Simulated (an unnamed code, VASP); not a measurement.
# Ba2IrO4: VASP beside the unnamed code

```
CELL_PARAMETERS angstrom
-1.98235 1.98235 6.60449
1.98235 -1.98235 6.60449
1.98235 1.98235 -6.60449
ATOMIC_POSITIONS crystal
Ba 0.35491 0.35491 0.00000
Ba 0.64509 0.64509 0.00000
Ir 0.00000 0.00000 0.00000
O 0.50000 0.00000 0.50000
O 0.15421 0.15421 0.00000
O 0.84579 0.84579 0.00000
O 0.00000 0.50000 0.50000
```

Alike in both runs: task single point; functional LDA; k mesh 9 × 9 × 9; no spin polarisation.

|  | VASP | unnamed code |
| --- | --- | --- |
| version | VASP 6.6.1 | unnamed code |
| potentials or method | VASP PAW LDA potentials, release 64 (Ba_sv, Ir_sv_GW, O), cutoff 700 eV | plane waves, PAW |
| occupations | fermi-dirac, width 0.1 eV | fermi-dirac |
| valence electrons in the cell | 61 | 61 |

|  | VASP | unnamed code | unnamed code less VASP |
| --- | --- | --- | --- |
| pressure (GPa) | -0.3 | -2.5 | -2.15 |
| traceless stress, the component that is largest in VASP (GPa) | -0.26 | -0.41 | -0.157 |

LDA's correlation is that of Perdew and Zunger in VASP and of Perdew and Wang (1992) in the unnamed code.

Neither program's run includes spin-orbit coupling.
